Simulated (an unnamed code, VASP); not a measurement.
## WSe2 in VASP and in the unnamed code

```
W Se
1.0
     0.00000    3.10159    3.10159
     3.10159    0.00000    3.10159
     3.10159    3.10159    0.00000
W Se
1 2
Direct
  0.50000 0.50000 0.50000
  0.25000 0.25000 0.25000
  0.00000 0.00000 0.00000
```

Alike in both runs: functional PBE; k mesh 14 × 14 × 14; occupations gaussian, width 0.1 eV; no spin polarisation.

The unnamed code relaxed the structure, and its values are those at the end. VASP's run is a single point on that final structure, the one shown.

|  | VASP | unnamed code |
| --- | --- | --- |
| version | VASP 6.6.1 | unnamed code |
| potentials or method | VASP PAW PBE potentials, release 64 (W_sv, Se) | scalar-relativistic, plane waves, PAW |
| plane-wave cutoff (eV) | 500 | 420 |
| valence electrons in the cell | 26 | 46 |

The unnamed code gave:

| Item | Value |
| --- | --- |
| gap on the k mesh at the Fermi level (eV) | none |
| pressure (GPa) | 0.0 |

Question: Estimate VASP's values.

Answer: gap on the k mesh at the Fermi level (eV): none; pressure (GPa): 0.1.

A gap of «none» marks a metal or a gap that the smearing closes. The functional is the same, so the differences come from potentials, cutoffs and numerics. VASP's potentials hold 26 valence electrons a cell and the unnamed code's 46, so a difference there can come from the potentials and not from the codes.

Neither program's run includes spin-orbit coupling.

Cost of the runs:

|  | VASP | unnamed code |
| --- | --- | --- |
| wall time | not given | 41 s |
| run on | 1 core | 1 thread |
| processor | Intel Xeon 8259CL | AMD EPYC 7R43 (Zen 3) |
| launch command | `mpirun -np 1 vasp_std > vasp.out` | `dft run input.yaml --threads 1 --pin off --max-ram 2560MiB --backend cpu --events-out ev --progress --plain --runs-dir out` |

Each time is that of a single run on a host shared with other jobs, which can slow it. The unnamed code's time covers its whole relaxation, of 4 steps. The unnamed code was a development build. These times show the scale of the cost.
